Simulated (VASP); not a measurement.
Crystal: Cu.

```
Cu
1.0
     2.53410    0.00000    0.00000
    -1.26705    2.19459    0.00000
     0.00000    0.00000    4.11257
Cu
2
Direct
  0.66667 0.33333 0.75000
  0.33333 0.66667 0.25000
```

This isn't the form of Cu at room conditions, which is fcc.

```yaml
Program: VASP 6.6.1
Task: relaxation of cell and atoms
Functional: BLYP
Potentials_or_basis: VASP PAW PBE potentials, release 64 (Cu_sv_GW)
Cutoff: 820 eV
k_mesh: 12 × 12 × 7
Occupations: fermi-dirac, width 0.05 eV
Spin: no spin polarisation
```

At the start: pressure 14.7 GPa; volume 11.44 Å³/atom.

How do energy, volume and symmetry change on relaxing?

Over 11 steps the energy falls by 45.3 meV/atom and the volume is 12.49 Å³/atom (+9.2 %); space group P6_3/mmc (No. 194, to 0.1 Å) before and after.

The path:
| step | energy change (eV) | largest force (eV/Å) | pressure (GPa) | volume (Å³) |
| --- | --- | --- | --- | --- |
| 1 | 0.0000 | 0.0000 | 14.70 | 22.87 |
| 2 | -0.0544 | 0.0000 | -7.36 | 26.52 |
| 3 | -0.0905 | 0.0000 | -0.28 | 25.01 |
| 4 | -0.0905 | 0.0000 | -0.05 | 24.96 |
| 5 | -0.0905 | 0.0000 | 0.19 | 24.92 |
| 6 | -0.0906 | 0.0000 | 0.33 | 24.92 |
| 7 | -0.0906 | 0.0000 | 0.27 | 24.93 |
| 8 | -0.0907 | 0.0000 | -0.29 | 25.02 |
| 9 | -0.0907 | 0.0000 | -0.10 | 24.99 |
| 10 | -0.0907 | 0.0000 | 0.04 | 24.97 |
| 11 | -0.0907 | 0.0000 | -0.05 | 24.98 |

Final structure:
```
CELL_PARAMETERS angstrom
2.61499 0.00000 0.00000
-1.30750 2.26465 0.00000
0.00000 0.00000 4.21772
ATOMIC_POSITIONS crystal
Cu 0.66667 0.33333 0.75000
Cu 0.33333 0.66667 0.25000
```

Caveat: the PAW data sets were made with another functional, which shifts forces and pressure a little.

Run time: the BLYP cell relaxation behind this (2 atoms in its input) took 13 min (wall time) on one MPI rank of Intel Xeon 6975P-C (Granite Rapids). Command: `mpirun -np 1 vasp_std > vasp.out`. The host was shared with other jobs.
